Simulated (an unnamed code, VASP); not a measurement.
## NbTe in VASP and in the unnamed code

Contents of INCAR:

```
SYSTEM = NbTe
  ALGO = Normal
  EDIFF = 1E-7
  ENCUT = 520
  GGA = PE
  ISIF = 2
  ISMEAR = -1
  LASPH = .TRUE.
  LCHARG = .FALSE.
  LREAL = .FALSE.
  LWAVE = .FALSE.
  NBANDS = 16
  NELM = 100
  PREC = Accurate
  SIGMA = 0.05
```

KPOINTS

```
k-points
0
G
  6 6 5
  0 0 0
```

File POSCAR:

```
NbTe
1.0
    3.7029700000      0.0000000000      0.0000000000
   -1.8514900000      3.2068700000      0.0000000000
    0.0000000000      0.0000000000      3.6942100000
Nb Te
1 1
Direct
    0.0207000000      0.0233400000      0.5054400000
    0.6979453490      0.3267407114      0.9915500000
```

Input for the unnamed code:

```yaml
crystal:
  lattice:
    - [3.70297, 0.0, 0.0]
    - [-1.85149, 3.20687, 0.0]
    - [0.0, 0.0, 3.69421]
  atoms:
    - { symbol: Nb, position: [0.0207, 0.02334, 0.50544] }
    - { symbol: Te, position: [0.6979453489526298, 0.32674071137900823, 0.99155] }
basis:
  ecutwfc: 540.0
  xc_grid: 2
kpoints:
  mp_grid:
    grid: [6, 6, 5]
hamiltonian:
  xc: pbe
scf:
  convergence:
    dr2_threshold: 1.0e-09
  occupations:
    method: fermi_dirac
    width: 0.05
output:
  forces: true
  stress: true
```

Alike in both runs: task single point; functional PBE; k mesh 6 × 6 × 5; occupations fermi-dirac, width 0.05 eV; no spin polarisation.

```csv
,VASP,unnamed code
version,VASP 6.6.1,unnamed code
potentials or method,"VASP PAW PBE potentials, release 64 (Nb_sv, Te), cutoff 520 eV","plane waves, PAW"
valence electrons in the cell,19,29
```

```csv
,VASP,unnamed code,unnamed code less VASP
pressure (GPa),0.3,0.5,+0.23
"traceless stress, the component that is largest in VASP (GPa)",-2.73,-2.78,-0.044
rms of the force components (eV/Å),0.844,0.848,+0.0036
```

Atom by atom the forces differ by 0.004 eV/Å (rms over components). With one functional, cell and mesh, what is left measures potentials, basis and numerics. VASP's potentials hold 19 valence electrons a cell and the unnamed code's 29, so a difference there can come from the potentials and not from the codes. The unnamed code's warnings: stress scf threshold loose.

Neither program's run includes spin-orbit coupling.
